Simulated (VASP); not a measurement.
# Nd3Si2I: single point with PBE

Nd3Si2I:

```
Nd Si I
1.0
    -3.12878    3.12878    5.44991
     3.12878   -3.12878    5.44991
     3.12878    3.12878   -5.44991
Nd Si I
3 2 1
Direct
  0.50000 0.00000 0.50000
  0.00000 0.50000 0.50000
  0.00000 0.00000 0.00000
  0.75736 0.75736 0.00000
  0.24264 0.24264 0.00000
  0.50000 0.50000 0.00000
```

The cell was built from a structure type or drawn by symmetry, and may not be a known phase.

```yaml
Program: VASP 6.6.1
Task: single point
Functional: PBE
Potentials_or_basis: VASP PAW PBE potentials, release 64 (Nd_3, Si, I), 4f in core
Cutoff: 500 eV
k_mesh: 3 × 3 × 3
Occupations: gaussian, width 0.15 eV
Spin: no spin polarisation
```

The pressure is 0.0 GPa. The largest force is 0.018 eV/Å. The band gap on the k mesh is zero (bands 24 and 25 overlap by 0.54 eV).

Forces on the atoms (eV/Å):
```
Nd   0.000  0.000  0.000
Nd   0.000  0.000  0.000
Nd   0.000  0.000  0.000
Si   0.000  0.000 -0.018
Si   0.000  0.000  0.018
I    0.000  0.000  0.000
```

Stress tensor (GPa, compression positive):
```
-0.10  0.00  0.00
 0.00 -0.10  0.00
 0.00  0.00  0.09
```

Levels at points of the mesh, in eV from the Fermi level:
```csv
k point,band 21,band 22,band 23,band 24,band 25,band 26,band 27,band 28
"(0.00, 0.00, 0.00)",-1.93,-1.54,-0.82,-0.73,1.02,1.02,1.06,1.11
```

It took 73 s on 1 thread of AMD EPYC 7R13 Processor (Zen 3) (shared host), peak memory 0.34 GiB.

Caveat: the k points lie up to 0.39 Å⁻¹ apart, too coarse for converged energies and pressures of a metal; spin-orbit coupling is left out, which moves the levels of the heavy elements; the 4f electrons are frozen in the core, so they carry no moment and show no levels; the run has no spin polarisation. Spin polarisation is off, so any magnetic state and its effect on volume and gap are missing.
